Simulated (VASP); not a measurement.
# Ga2O3 (C2/m) in VASP: single point with LDA

Aim: the single point of Ga2O3 with LDA.

All numbers are computed with VASP 6.6.1; they aren't measurements. Logs are shortened: lines on timing, memory, paths and dates and some standing lists are left out, and cuts for length are marked.

### 1 The cell of the first run

Symmetry: C2/m, No. 12, monoclinic system. The conventional cell has a = 12.134 Å, b = 3.016 Å, c = 5.750 Å, α = 90.00°, β = 103.74°, γ = 90.00°. Within 2.4 Å of Ga (site symmetry m) lie 4 O at 1.82 to 1.85 Å. Within 2.5 Å of Ga (site symmetry m) lie 6 O at 1.92 to 2.05 Å. Within 2.4 Å of O (site symmetry m) lie 3 Ga at 1.82 to 1.93 Å. O (site symmetry m) has 4 Ga at 1.85 to 2.05 Å and 3 O at 2.58 to 2.63 Å within 2.7 Å. Within 2.4 Å of O (site symmetry m) lie 3 Ga at 1.82 to 1.92 Å.

### 2 Single point, LDA

Contents of INCAR:

```
PREC     = Accurate       # precision mode
ENCUT    = 520            # plane-wave cutoff, eV
EDIFF    = 1E-7           # SCF threshold, eV
ISMEAR   = 0              # smearing method
SIGMA    = 0.02           # smearing width, eV
LREAL    = False          # projectors in reciprocal space
LASPH    = True           # aspherical terms in the spheres
NELM     = 80             # most SCF steps
ALGO     = Normal         # electronic algorithm
ISIF     = 2              # what is computed and relaxed
LWAVE    = False          # write WAVECAR
LCHARG   = True           # write CHGCAR
GGA      = CA             # functional
LELF     = True           # ELF
LVHAR    = True         
NBANDS   = 55             # bands
```

Contents of KPOINTS:

```
regular mesh
0
Gamma
  8 8 4
```

Contents of POSCAR:

```
Ga2O3
1.0
    6.0671202570     -1.5077881331      0.0059141083
    6.0671202570      1.5077881331      0.0059141083
   -1.3714859750      0.0000000000      5.5845096637
Ga O
4 6
Direct
    0.0906774673      0.0906774673      0.7950454373
    0.9093225327      0.9093225327      0.2049545627
    0.6588777762      0.6588777762      0.3142806320
    0.3411222238      0.3411222238      0.6857193680
    0.1656651920      0.1656651920      0.1092880822
    0.8343348080      0.8343348080      0.8907119178
    0.1730784894      0.1730784894      0.5622091211
    0.8269215106      0.8269215106      0.4377908789
    0.4964110679      0.4964110679      0.2558001160
    0.5035889321      0.5035889321      0.7441998840
```

Potentials or basis: VASP PAW LDA potentials, release 64 (Ga_d, O).

Started as:

```
cat potpaw_LDA.64/Ga_d/POTCAR potpaw_LDA.64/O/POTCAR > POTCAR
mpirun -np 1 vasp_std > vasp.out
```

OUTCAR:

```text
PREC = Accurate
   ENCUT = 520
   EDIFF = 1E-7
   ISMEAR = 0
   LREAL = False
   LASPH = True
   NELM = 80
   ISIF = 2
   GGA = CA

 ion  position               nearest neighbor table
   1  0.091  0.091  0.795-   5 1.82  10 1.82  10 1.82   7 1.85
   2  0.909  0.909  0.205-   6 1.82   9 1.82   9 1.82   8 1.85
   3  0.659  0.659  0.314-   9 1.92   5 1.93   5 1.93   8 1.99   7 2.05   7 2.05
   4  0.341  0.341  0.686-  10 1.92   6 1.93   6 1.93   7 1.99   8 2.05   8 2.05
   5  0.166  0.166  0.109-   1 1.82   3 1.93   3 1.93
   6  0.834  0.834  0.891-   2 1.82   4 1.93   4 1.93
   7  0.173  0.173  0.562-   1 1.85   4 1.99   3 2.05   3 2.05
   8  0.827  0.827  0.438-   2 1.85   3 1.99   4 2.05   4 2.05
   9  0.496  0.496  0.256-   2 1.82   2 1.82   3 1.92
  10  0.504  0.504  0.744-   1 1.82   1 1.82   4 1.92

  LATTYP: Found a base centered monoclinic cell.
 ALAT       =    12.1342462790
 B/A-ratio  =     0.2485178063
 C/A-ratio  =     0.4739028641
 COS(beta)  =    -0.2375537029

  Lattice vectors:

 A1 = (   6.0671202570,  -1.5077881331,   0.0059141083)
 A2 = (   6.0671202570,   1.5077881331,   0.0059141083)
 A3 = (  -1.3714859750,   0.0000000000,   5.5845096637)

Analysis of symmetry for initial positions (statically):
=====================================================================
 Subroutine PRICEL returns:
 Original cell was already a primitive cell.

 Routine SETGRP: Setting up the symmetry group for a
 base centered monoclinic supercell.

 Subroutine GETGRP returns: Found  4 space group operations
 (whereof  4 operations were pure point group operations)
 out of a pool of  4 trial point group operations.

The static configuration has the point symmetry C_2h.

Analysis of symmetry for dynamics (positions and initial velocities):
=====================================================================
 Subroutine PRICEL returns:
 Original cell was already a primitive cell.

 Routine SETGRP: Setting up the symmetry group for a
 base centered monoclinic supercell.

 Subroutine GETGRP returns: Found  4 space group operations
 (whereof  4 operations were pure point group operations)
 out of a pool of  4 trial point group operations.

The dynamic configuration has the point symmetry C_2h.

 Subroutine INISYM returns: Found  4 space group operations
 (whereof  4 operations are pure point group operations),
 and found     1 'primitive' translations

----------------------------------------------------------------------------------------

                                     Primitive cell

  volume of cell :     102.1979

  direct lattice vectors                    reciprocal lattice vectors
     6.067120257 -1.507788133  0.005914108     0.082391697 -0.331611577  0.020234374
     6.067120257  1.507788133  0.005914108     0.082391697  0.331611577  0.020234374
    -1.371485975  0.000000000  5.584509664    -0.000174509  0.000000000  0.179023894

  length of vectors
     6.251672436  6.251672436  5.750454066     0.342292359  0.342292359  0.179023979

  position of ions in fractional coordinates (direct lattice)
     0.090677467  0.090677467  0.795045437
     0.909322533  0.909322533  0.204954563
     0.658877776  0.658877776  0.314280632
     0.341122224  0.341122224  0.685719368
     0.165665192  0.165665192  0.109288082
     0.834334808  0.834334808  0.890711918
     0.173078489  0.173078489  0.562209121
     0.826921511  0.826921511  0.437790879
     0.496411068  0.496411068  0.255800116
     0.503588932  0.503588932  0.744199884

  ion indices of the primitive-cell ions
   primitive index   ion index
                 1           1
                 2           2
                 3           3
                 4           4
                 5           5
                 6           6
                 7           7
                 8           8
                 9           9
                10          10

----------------------------------------------------------------------------------------

 KPOINTS: regular mesh

Automatic generation of k-mesh.
 Grid dimensions read from file:
 generate k-points for:    8    8    4

 Generating k-lattice:

  Cartesian coordinates                     Fractional coordinates (reciprocal lattice)
     0.010298962 -0.041451447  0.002529297     0.125000000  0.000000000  0.000000000
     0.010298962  0.041451447  0.002529297     0.000000000  0.125000000  0.000000000
    -0.000043627  0.000000000  0.044755973     0.000000000  0.000000000  0.250000000

  Length of vectors
     0.042786545  0.042786545  0.044755995

  Shift w.r.t. Gamma in fractional coordinates (k-lattice)
     0.000000000  0.000000000  0.000000000

 Subroutine IBZKPT returns following result:
 ===========================================

 Found     78 irreducible k-points:

 Following reciprocal coordinates:
            Coordinates               Weight
  0.000000  0.000000  0.000000      1.000000
  0.125000  0.000000  0.000000      4.000000
  0.250000  0.000000  0.000000      4.000000
  0.375000 -0.000000  0.000000      4.000000
  0.500000  0.000000  0.000000      2.000000
  0.125000  0.125000  0.000000      2.000000
[... 16 lines left out ...]
  0.125000  0.000000  0.250000      4.000000
  0.250000  0.000000  0.250000      4.000000
 [... further k-points ...]
   k-points           NKPTS =     78   k-points in BZ     NKDIM =     78   number of bands    NBANDS=     55
   number of dos      NEDOS =    301   number of ions     NIONS =     10
   total plane-waves  NPLWV = 110592
   dimension x,y,z NGX =    48 NGY =   48 NGZ =   48
   dimension x,y,z NGXF=    96 NGYF=   96 NGZF=   96
   ions per type =               4   6
   NGX,Y,Z   is equivalent  to a cutoff of  12.76, 12.76, 13.88 a.u.
   NGXF,Y,Z  is equivalent  to a cutoff of  25.53, 25.53, 27.75 a.u.
 SYSTEM =  unknown system
   PREC   = accura    normal or accurate (medium, high low for compatibility)
   ISTART =      0    job   : 0-new  1-cont  2-samecut
   ICHARG =      2    charge: 1-file 2-atom 10-const
   ISPIN  =      1    spin polarized calculation?
   LNONCOLLINEAR =      F non collinear calculations
   LSORBIT =      F    spin-orbit coupling
   LASPH  =      T    aspherical Exc in radial PAW
   ENCUT  =  520.0 eV  38.22 Ry    6.18 a.u.  11.62 11.62 10.69*2*pi/ulx,y,z
   NELM   =     80;   NELMIN=  2; NELMDL= -5     # of ELM steps
   EDIFF  = 0.1E-06   stopping-criterion for ELM
   LREAL  =      F    real-space projection
   EDIFFG = 0.1E-05   stopping-criterion for IOM
   NSW    =      0    number of steps for IOM
   IBRION =     -1    ionic relax: 0-MD 1-quasi-New 2-CG
   NFREE  =      0    steps in history (QN), initial steepest desc. (CG)
   ISIF   =      2    stress and relaxation
   ISYM   =      2    0-nonsym 1-usesym 2-fastsym
   POTIM  = 0.5000    time-step for ionic-motion
   TEBEG  =    0.0;   TEEND  =   0.0 temperature during run
   PSTRESS=    0.0 pullay stress
   NELECT =      88.0000    total number of electrons
   NUPDOWN=      -1.0000    fix difference up-down
   EMIN   =  10.00;   EMAX   =-10.00  energy-range for DOS
   EFERMI =   0.00;   METHOD = LEGACY
   ISMEAR =     0;   SIGMA  =   0.02  broadening in eV -4-tet -1-fermi 0-gaus
   EFERMI_NEDOS =   21; number of points for ismear=-14 and -15
   IALGO  =     38    algorithm
   IMIX   =      4    mixing-type and parameters
     AMIX     =   0.40;   BMIX     =  1.00
     AMIX_MAG =   1.60;   BMIX_MAG =  1.00
  volume/ion in A,a.u.               =      10.22        68.97
  Fermi-wavevector in a.u.,A,eV,Ry     =   1.557477  2.943205 33.004139  2.425736
  Thomas-Fermi vector in A             =   2.661122
   LORBIT       =      0    0 simple, 1 ext, 2 COOP (PROOUT), +10 PAW based schemes
   GGA     = CA    functional components
   LHFCALC =     F    Hartree Fock is set to
   AEXX    =    0.0000 exact exchange contribution
   IVDW    =     0    specifies the selected vdW correction
   LEPSILON=     F    determine dielectric tensor
   LRPA    =     F    only Hartree local field effects (RPA)
 non-spin polarized calculation
 Gauss-broadening in eV      SIGMA  =   0.02
  energy-cutoff  :      520.00
  volume of cell :      102.20
 maximum number of plane-waves:      2774
 NGX is ok and might be reduce to    48

 number of electron      88.0000016 magnetization

 Free energy of the ion-electron system (eV)
  ---------------------------------------------------
  ext. energy  EPLUGINS =         0.00000000
  ---------------------------------------------------
  free energy    TOTEN  =       -68.22593913 eV

  energy without entropy =      -68.22593913  energy(sigma->0) =      -68.22593913

 E-fermi :   3.9939     XC(G=0): -12.3388

 val. band max:        3.8446790908   @ k =   0.5000   0.3750   0.5000
 cond. band min:       6.3599609711   @ k =   0.0000   0.0000   0.0000
 fundamental gap:      2.5152818803
 Fermi energy:         3.9939168420

 k-point     1 :       0.0000    0.0000    0.0000
  band No.  band energies     occupation
      1     -15.0714      2.00000
      2     -13.7765      2.00000
      3     -13.7620      2.00000
      4     -13.6590      2.00000
      5     -13.1298      2.00000
      6     -13.1261      2.00000
[... 47 lines left out ...]
     54      16.1181      0.00000
     55      16.4583      0.00000

 k-point     2 :       0.1250    0.0000    0.0000
  band No.  band energies     occupation
      1     -14.9399      2.00000
      2     -13.7697      2.00000
      3     -13.7241      2.00000
      4     -13.5646      2.00000
      5     -13.1363      2.00000
      6     -13.1276      2.00000
[... 47 lines left out ...]
     54      15.2522      0.00000
     55      15.4236      0.00000
[... 1216 lines left out ...]
     54      15.4406      0.00000
     55      15.9500      0.00000

 k-point    24 :       0.2500    0.0000    0.2500
  band No.  band energies     occupation
      1     -14.4654      2.00000
      2     -13.8365      2.00000
      3     -13.6548      2.00000
      4     -13.3837      2.00000
      5     -13.1990      2.00000
      6     -13.0969      2.00000
[... 47 lines left out ...]
     54      14.5643      0.00000
     55      15.8885      0.00000

 [... further k-points ...]

------------------------ aborting loop because EDIFF is reached ----------------------------------------

  FORCE on cell =-STRESS in cart. coord.  units (eV):
  Direction    XX          YY          ZZ          XY          YZ          ZX
  --------------------------------------------------------------------------------------
  -------------------------------------------------------------------------------------
  Total        1.0913501      1.3553688      1.1938699      0.0000000      0.0000000      0.0303267
  in kB       17.1093194     21.2483957     18.7165438      0.0000000      0.0000000      0.4754375
  external PRESSURE =      19.0247529 kB  Pullay stress =       0.0000000 kB

 VOLUME and BASIS-vectors are now :
 -----------------------------------------------------------------------------
  energy-cutoff  :      520.00
  volume of cell :      102.20
      direct lattice vectors                 reciprocal lattice vectors
     6.067120257 -1.507788133  0.005914108     0.082391697 -0.331611577  0.020234374
     6.067120257  1.507788133  0.005914108     0.082391697  0.331611577  0.020234374
    -1.371485975  0.000000000  5.584509664    -0.000174509  0.000000000  0.179023894

 POSITION                                       TOTAL-FORCE (eV/Angst)
 -----------------------------------------------------------------------------------
      0.00991      0.00000      4.44101         0.030355      0.000000     -0.007748
     10.75285      0.00000      1.15533        -0.030355      0.000000      0.007748
      7.56395      0.00000      1.76290        -0.003691      0.000000      0.028585
      3.19880      0.00000      3.83344         0.003691      0.000000     -0.028585
      1.86033      0.00000      0.61228         0.060116      0.000000      0.031415
      8.90242      0.00000      4.98406        -0.060116      0.000000     -0.031415
      1.32911      0.00000      3.14171         0.017544      0.000000     -0.043534
      9.43364      0.00000      2.45463        -0.017544      0.000000      0.043534
      5.67275      0.00000      1.43439         0.069917      0.000000      0.027248
      5.09001      0.00000      4.16195        -0.069917      0.000000     -0.027248
 -----------------------------------------------------------------------------------
    total drift:                                0.000000      0.000000      0.000000

  FREE ENERGIE OF THE ION-ELECTRON SYSTEM (eV)
  ---------------------------------------------------
  free  energy   TOTEN  =       -68.2259391297 eV

  energy  without entropy=      -68.2259391297  energy(sigma->0) =      -68.22593913
```

It took 24 min on 1 thread of Intel Xeon (Emerald Rapids), shared host; peak memory 0.47 GiB.

Results:

* Free energy: -68.2259 eV
* Pressure: 1.9 GPa
* Largest force: 0.075 eV/Å
* Band gap on the k mesh: 2.52 eV (least direct gap 2.53 eV)

Forces on the atoms (eV/Å):
```
Ga   0.030  0.000 -0.008
Ga  -0.030  0.000  0.008
Ga  -0.004  0.000  0.029
Ga   0.004  0.000 -0.029
O    0.060  0.000  0.031
O   -0.060  0.000 -0.031
O    0.018  0.000 -0.044
O   -0.018  0.000  0.044
O    0.070  0.000  0.027
O   -0.070  0.000 -0.027
```
